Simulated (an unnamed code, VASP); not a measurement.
One calculation of AlFe, two programs

INCAR

```
PREC = Accurate
ENCUT = 600
EDIFF = 1E-6
ISMEAR = -1
SIGMA = 0.05
LREAL = F
LASPH = T
NELM = 150
ALGO = Fast
ISIF = 3
LWAVE = F
LCHARG = F
ISPIN = 2
MAGMOM = 3 0
LORBIT = 11
LMAXMIX = 4
GGA = PS
IBRION = 2
NSW = 60
EDIFFG = -0.01
```

KPOINTS

```
Automatic mesh
0
Gamma
  9 9 9
```

File POSCAR:

```
AlFe
1.0
    2.9100000000      0.0000000000      0.0000000000
    0.0000000000      2.9100000000      0.0000000000
    0.0000000000      0.0000000000      2.9100000000
Fe Al
1 1
Direct
    0.5000000000      0.5000000000      0.5000000000
    0.0000000000      0.0000000000      0.0000000000
```

The input input.yaml:

```yaml
crystal:
  lattice:
    - [2.91, 0.0, 0.0]
    - [0.0, 2.91, 0.0]
    - [0.0, 0.0, 2.91]
  atoms:
    - { symbol: Fe, position: [0.5, 0.5, 0.5], spin: 3.0 }
    - { symbol: Al, position: [0.0, 0.0, 0.0] }
hamiltonian:
  xc: pbesol
  pseudopotentials: { kind: paw }
magnetization:
  spin_polarized: true
kpoints:
  mp_grid: { grid: [9, 9, 9] }
scf:
  occupations: { method: fermi_dirac, width: 0.05 }
output:
  forces: true
  stress: true
  eigenvalues: true
relax:
  f_tol: 0.01
  max_steps: 40
  cell: { stress_tol: 0.05 }
```

Alike in both runs: task relaxation of cell and atoms; functional PBEsol; k mesh 9 × 9 × 9; occupations fermi-dirac, width 0.05 eV; collinear spin.

|  | VASP | unnamed code |
| --- | --- | --- |
| version | VASP 6.6.1 | unnamed code |
| potentials or method | VASP PAW PBE potentials, release 64 (Fe, Al) | unnamed-code PAW |
| plane-wave cutoff (eV) | 600 | 420 |
| valence electrons in the cell | 11 | 19 |

```tsv
	VASP	unnamed code	unnamed code less VASP
gap on the k mesh at the Fermi level, each at its own relaxed structure (eV)	none	none	-
net moment per atom (μB)	0.30	0.30	+0.002
relaxed volume (Å³/atom)	11.52	11.51	-0.015
relaxed length of the cell vector where the two differ most in proportion (Å)	2.846	2.844	-0.0012
```

VASP's potentials were made for PBE, not for PBEsol. A gap of «none» marks a metal or a gap that the smearing closes. VASP's potentials hold 11 valence electrons a cell and the unnamed code's 19, so a difference there can come from the potentials and not from the codes.

Noted on the unnamed code's run: the plane-wave basis is chosen anew once the cell has moved, so the energies of steps on either side of that aren't comparable.

Time and hardware:

- unnamed code: 6.8 s of wall time on 2 threads of an Arm Neoverse V1, started by `dft run input.yaml --threads 2 --pin off --max-ram 5632MiB --backend cpu --events-out ev --progress --plain --runs-dir out`.

Each time is that of a single run on a shared host, so it is rough. The unnamed code's time covers its whole relaxation, of 5 steps. The unnamed code was a development build.
